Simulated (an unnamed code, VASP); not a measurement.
## One calculation of Ag, two programs

```xyz
6
Lattice="2.0431 -2.0431 0.0000 2.0431 0.0000 -2.0431 10.2155 7.1509 7.1509" Properties=species:S:1:pos:R:3 pbc="T T T"
Ag    3.4050   -0.6812   -0.6812
Ag    7.4912    7.4912    7.4912
Ag    3.4050    1.3619    1.3619
Ag    7.4912    3.4050    3.4050
Ag    3.4050    3.4050    3.4050
Ag    7.4912    5.4481    5.4481
```

Alike in both runs: task single point; functional PBEsol; k mesh 18 × 18 × 4; occupations gaussian, width 0.15 eV; no spin polarisation.

|  | VASP | unnamed code |
| --- | --- | --- |
| version | VASP 6.6.1 | unnamed code |
| potentials or method | VASP PAW PBE potentials, release 64 (Ag) | scalar-relativistic, plane waves, PAW |
| plane-wave cutoff (eV) | 520 | 420 |
| valence electrons in the cell | 66 | 114 |

```tsv
	VASP	unnamed code	unnamed code less VASP
gap on the k mesh at the Fermi level (eV)	none	none	-
pressure (GPa)	-1.4	-1.2	+0.20
traceless stress, the component that is largest in VASP (GPa)	2.26	2.29	+0.026
rms of the force components (eV/Å)	0.422	0.427	+0.0051
```

VASP's potentials were made for PBE, not for PBEsol. Atom by atom the forces differ by 0.005 eV/Å (rms over components). A gap of «none» marks a metal or a gap that the smearing closes. VASP's potentials hold 66 valence electrons a cell and the unnamed code's 114, so a difference there can come from the potentials and not from the codes.

How long it took:

- unnamed code: 61 s of wall time on 2 threads of an Arm Neoverse V1, started by `dft run input.yaml --threads 2 --pin off --max-ram 5120MiB --backend cpu --events-out ev --progress --plain --runs-dir out`.

Each time is that of a single run on a shared host, so it is rough. A time includes anything else that the run computed. The unnamed code was a development build. These times show the scale of the cost.
